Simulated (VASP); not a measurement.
**Cr: single point with RPBE**

The system is Cr.

```
CELL_PARAMETERS angstrom
4.20448 0.00000 0.00000
-2.10224 3.64119 0.00000
0.00000 0.00000 2.27816
ATOMIC_POSITIONS crystal
Cr 0.00000 0.00000 0.00000
Cr 0.33333 0.66667 0.50000
Cr 0.66667 0.33333 0.50000
```

This cell differs from its parent crystal: volume scaled by 0.96.

- Program: VASP 6.6.1
- Task: single point
- Functional: RPBE
- Potentials or basis: VASP PAW PBE potentials, release 64 (Cr_pv)
- Cutoff: 520 eV
- k mesh: 10 × 10 × 15
- Occupations: fermi-dirac, width 0.1 eV
- Spin: no spin polarisation
- Dipole correction: no
- Further INCAR settings: ALGO = Normal; EDIFF = 1e-06; NBANDS = 25

```
Pressure               : 9.6 GPa
Band gap on the k mesh : zero (band 18 reaches 11.37 eV, above the bottom of band 19 at 10.60 eV)
```

Stress tensor (GPa, compression positive):
```
 9.16  0.00  0.00
 0.00  9.16  0.00
 0.00  0.00 10.50
```

Levels at points of the mesh, in eV from the Fermi level:
```
           k point  band 15  band 16  band 17  band 18  band 19  band 20  band 21  band 22
(0.00, 0.00, 0.00)    -2.11    -2.11    -1.84    -0.33    -0.33     1.34     1.34     1.39
(0.50, 0.00, 0.00)    -2.03    -1.81    -1.65     0.44     0.76     1.38     1.48     1.53
```

Run time: 46 s on 1 thread of Intel(R) Xeon(R) 6975P-C (Granite Rapids) (shared host), peak memory 0.2 GiB.

Caveat: the PAW data sets were made with another functional, which shifts forces and pressure a little; the run has no spin polarisation. Spin polarisation is off, so any magnetic state and its effect on volume and gap are missing.
